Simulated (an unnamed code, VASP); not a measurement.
# Nb: VASP beside the unnamed code

```
CELL_PARAMETERS angstrom
-1.64984 1.64984 1.64984
1.64984 -1.64984 1.64984
1.64984 1.64984 -1.64984
ATOMIC_POSITIONS crystal
Nb 0.00000 0.00000 0.00000
```

Alike in both runs: task single point; functional r2SCAN; k mesh 22 × 22 × 22; occupations fermi-dirac, width 0.05 eV; collinear spin.

|  | VASP | unnamed code |
| --- | --- | --- |
| version | VASP 6.6.1 | unnamed code |
| potentials or method | VASP PAW PBE potentials, release 64 (Nb_sv) | plane waves (500 eV) with PAW, scalar-relativistic |
| plane-wave cutoff (eV) | 520 | 500 |
| valence electrons in the cell | 13 | 13 |

```tsv
	VASP	unnamed code	unnamed code less VASP
net moment per atom (μB)	0.00	0.00	0.000
```

VASP's potentials were made for PBE, not for r2SCAN. The unnamed code's warnings: seeded moment not kept, stability check not made.
